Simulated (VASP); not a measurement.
Wanted: the native input for a VASP 6.6.1 run.

* Task: relaxation of cell and atoms
* Functional: PBE
* Potentials or basis: VASP PAW PBE potentials, release 64 (Sm_3, O), 4f in core
* Cutoff: 600 eV
* k mesh: 6 × 6 × 6
* Occupations: gaussian, width 0.1 eV
* Spin: no spin polarisation
* Dipole correction: no
* Mended: yes
* Further INCAR settings: ALGO = Normal; EDIFF = 1e-07; IBRION = 2; EDIFFG = -0.04; NSW = 90; ISIF = 3

The structure of SmO3 lies in POSCAR:

```
SmO3
1.0
   -2.4395013600      2.4395013600      2.4395013600
    2.4395013600     -2.4395013600      2.4395013600
    2.4395013600      2.4395013600     -2.4395013600
Sm O
1 3
Direct
    0.0000000000      0.0000000000      0.0000000000
    0.0000000000      0.5000000000      0.5000000000
    0.5000000000      0.0000000000      0.5000000000
    0.5000000000      0.5000000000      0.0000000000
```

The cell was built from a structure type or drawn by symmetry, and may not be a known phase.

These files were run (other wordings do the same):

INCAR

```
PREC = Accurate
ENCUT = 600
EDIFF = 1E-7
ISMEAR = 0
SIGMA = 0.1
LREAL = False
LASPH = True
NELM = 200
ALGO = Normal
ISIF = 3
LWAVE = False
LCHARG = False
GGA = PE
IBRION = 2
NSW = 90
EDIFFG = -0.04
GGA_COMPAT = False
NELMIN = 4
LMAXMIX = 6
```

KPOINTS

```
Automatic mesh
0
Gamma
  6 6 6
```

Potentials or basis: VASP PAW PBE potentials, release 64 (Sm_3, O), 4f in core.

The run is started by

```console
$ cat potpaw_PBE.64/Sm_3/POTCAR potpaw_PBE.64/O/POTCAR > POTCAR
$ mpirun -np 1 vasp_std > vasp.out
```

It gave:

```yaml
Relaxed_volume: 12.90 Å³/atom
Relaxed_cell: a = 4.062 Å, b = 4.062 Å, c = 4.062 Å, α = 109.47°, β = 109.47°, γ = 109.47°
Space_group_after_relaxing_to_0.1_Å: Im-3m (No. 229)
Energy_gained_by_relaxing: 71.5 meV/atom
Ionic_steps: 3
Pressure_after_relaxing: 0.0 GPa
Band_gap_on_the_k_mesh: zero (an odd number of electrons rules out a gap without spin polarisation)
```

Caveat: spin-orbit coupling is left out, which moves the levels of the heavy elements; the 4f electrons are frozen in the core, so they carry no moment and show no levels; an odd number of electrons without spin polarisation forces a metal; a magnetic or distorted state may lie lower; the run has no spin polarisation.

Run time: 42 s on 1 thread of AMD EPYC 9R45 96-Core Processor (Zen 5), with other jobs on the host, peak memory 0.19 GiB.
